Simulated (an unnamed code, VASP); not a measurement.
**Two plane-wave programs on LiCl**

```
Li Cl
1.0
     0.00000    2.55603    2.55603
     2.55603    0.00000    2.55603
     2.55603    2.55603    0.00000
Li Cl
1 1
Cartesian
  0.0000 0.0000 0.0000
  2.5560 2.5560 2.5560
```

Alike in both runs: task single point; functional HSE06; k mesh 6 × 6 × 6; no spin polarisation.

|  | VASP | unnamed code |
| --- | --- | --- |
| version | VASP 6.6.1 | unnamed code |
| potentials or method | VASP PAW PBE potentials, release 64 (Li_sv, Cl) | plane waves, PAW |
| plane-wave cutoff (eV) | 520 | 420 |
| occupations | gaussian, width 0.01 eV | fixed |
| valence electrons in the cell | 10 | 10 |

|  | VASP | unnamed code | unnamed code less VASP |
| --- | --- | --- | --- |
| gap on the k mesh at the Fermi level (eV) | 7.79 | 7.79 | -0.007 |

The unnamed code's warnings: stress exchange threshold loose, stress scf threshold loose.

Noted on VASP's run: the cutoff is under 1.25 times that of the potentials, so the pressure is a little rough.

Time and hardware:

|  | VASP | unnamed code |
| --- | --- | --- |
| wall time | not given | 12 s |
| run on | 1 core | 4 threads |
| processor | Intel Xeon Platinum 8259CL (Skylake/Cascade Lake) | Arm Neoverse V2 |
| launch command | `mpirun -np 1 vasp_std > vasp.out` | `dft run input.yaml --threads 4 --pin off --max-ram 5529MiB --backend cpu --events-out ev --progress --plain --runs-dir out` |

Each time is that of a single run on a shared host, so it is rough. A run may also have computed things that aren't shown. The unnamed code was a development build.
